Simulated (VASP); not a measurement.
Runs of VASP 6.6.1 on ZnO. Symmetry: Pm-3m, No. 221, cubic system. Conventional cell: a = 2.646 Å, b = 2.646 Å, c = 2.646 Å, α = 90.00°, β = 90.00°, γ = 90.00°. Within 3.0 Å of Zn (site symmetry m-3m) lie 8 O at 2.29 Å and 6 Zn at 2.65 Å. Within 3.0 Å of O (site symmetry m-3m) lie 8 Zn at 2.29 Å and 6 O at 2.65 Å. 

```csv
level,potentials or basis,k mesh,cutoff (eV),gap on the mesh (eV),pressure (GPa)
LDA,"VASP PAW LDA potentials, release 64 (Zn, O)",8 × 8 × 8,600,none,-6.2
r2SCAN,"VASP PAW PBE potentials, release 64 (Zn, O)",6 × 6 × 6,660,none,(a)
PBE,"VASP PAW PBE potentials, release 64 (Zn, O)",8 × 8 × 8,600,none,9.0
r2SCAN,"VASP PAW PBE potentials, release 64 (Zn, O)",8 × 8 × 8,660,none,0.8
```

Alike in all rows: task single point; no spin polarisation; cell as given; smearing fermi-dirac 0.02 eV.

Problem. Fill in the values left out.

Solution. (a) 1.1.

Caveats: some runs use coarse meshes; the structure was generated, so it needn't be the stable form of ZnO; semilocal functionals underestimate gaps, and a narrow one can read as zero; the PAW data sets were made with another functional, which shifts forces and pressure a little (at least some runs); the cell stands under tension (at least some runs); the cell stands under pressure (at least some runs).

A gap of «none» marks levels without a gap at the run's occupations.

Wall time of the runs with 2 atoms in the input: LDA single point, 8.8 s; r2SCAN single point (2 runs), 25 to 31 s each. They ran on one MPI rank of Intel Xeon 6975P-C (Granite Rapids). Launch command: `mpirun -np 1 vasp_std > vasp.out`. This isn't a like-for-like benchmark. The hosts were shared, so the times are rough.
